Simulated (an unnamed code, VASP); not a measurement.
# Two plane-wave programs on BeCr3

File POSCAR:

```
BeCr3
1.0
    3.5112140000      0.0000000000      0.0000000000
    0.0000000000      3.5112140000      0.0000000000
    0.0000000000      0.0000000000      3.5112140000
Be Cr
1 3
Direct
    0.0000000000      0.0000000000      0.0000000000
    0.0000000000      0.5000000000      0.5000000000
    0.5000000000      0.0000000000      0.5000000000
    0.5000000000      0.5000000000      0.0000000000
```

File INCAR.step1:

```
SYSTEM = BeCr3
  PREC = Accurate
  ENCUT = 600
  ISMEAR = 0
  SIGMA = 0.1
  LREAL = .False.
  LASPH = .True.
  NELM = 60
  GGA = PE
  ALGO = Normal
  EDIFF = 1E-4
  LWAVE = .True.
  LCHARG = .False.
```

INCAR.step2

```
SYSTEM = BeCr3
  PREC = Accurate
  ENCUT = 600
  EDIFF = 1E-6
  ISMEAR = 0
  SIGMA = 0.1
  LREAL = .False.
  LASPH = .True.
  NELM = 60
  ALGO = Normal
  ISIF = 3
  LWAVE = .False.
  LCHARG = .False.
  METAGGA = R2SCAN
  LMIXTAU = .True.
  IBRION = 2
  NSW = 90
  EDIFFG = -0.04
  ISTART = 1
```

Contents of KPOINTS:

```
Automatic mesh
0
Gamma
  6 6 6
  0 0 0
```

Input for the unnamed code:

```yaml
crystal:
  lattice:
    - [3.511214, 0.0, 0.0]
    - [0.0, 3.511214, 0.0]
    - [0.0, 0.0, 3.511214]
  atoms:
    - { symbol: Be, position: [0.0, 0.0, 0.0] }
    - { symbol: Cr, position: [0.0, 0.5, 0.5] }
    - { symbol: Cr, position: [0.5, 0.0, 0.5] }
    - { symbol: Cr, position: [0.5, 0.5, 0.0] }
basis:
  ecutwfc: 500
kpoints:
  mp_grid: { grid: [6, 6, 6] }
hamiltonian:
  xc: r2scan
scf:
  occupations: { method: gaussian, width: 0.1 }
  lower_state_search: "off"
output:
  forces: true
  stress: true
  eigenvalues: true
relax:
  adjacent_minimum: "off"
  f_tol: 0.04
  max_steps: 70
  cell: { stress_tol: 0.4 }
```

Alike in both runs: task relaxation of cell and atoms; functional r2SCAN; k mesh 6 × 6 × 6; occupations gaussian, width 0.1 eV; no spin polarisation.

|  | VASP | unnamed code |
| --- | --- | --- |
| version | VASP 6.6.1 | unnamed code |
| potentials or method | VASP PAW PBE potentials, release 64 (Be, Cr_pv) | scalar-relativistic, plane waves, PAW |
| plane-wave cutoff (eV) | 600 | 500 |
| valence electrons in the cell | 38 | 44 |

|  | VASP | unnamed code | unnamed code less VASP |
| --- | --- | --- | --- |
| gap on the k mesh at the Fermi level, each at its own relaxed structure (eV) | none | none | - |
| relaxed volume (Å³/atom) | 10.62 | 10.60 | -0.019 |
| relaxed length of the cell vector where the two differ most in proportion (Å) | 3.489 | 3.487 | -0.0021 |

VASP's potentials were made for PBE, not for r2SCAN. A gap of «none» marks a metal or a gap that the smearing closes. VASP's potentials hold 38 valence electrons a cell and the unnamed code's 44, so a difference there can come from the potentials and not from the codes.

Time and hardware:

|  | unnamed code | VASP |
| --- | --- | --- |
| wall time | 18 s | not given |
| run on | 1 thread | 1 core |
| processor | Arm Neoverse V1 | Intel Xeon 6975P-C (Granite Rapids) |
| launch command | `dft run input.yaml --threads 1 --pin off --max-ram 2560MiB --backend cpu --events-out ev --progress --plain --runs-dir out` | `mpirun -np 1 vasp_std > vasp.out` |

Each time is that of a single run on a host shared with other jobs, which can slow it. The unnamed code's time covers its whole relaxation, of 4 steps. The unnamed code was a development build.
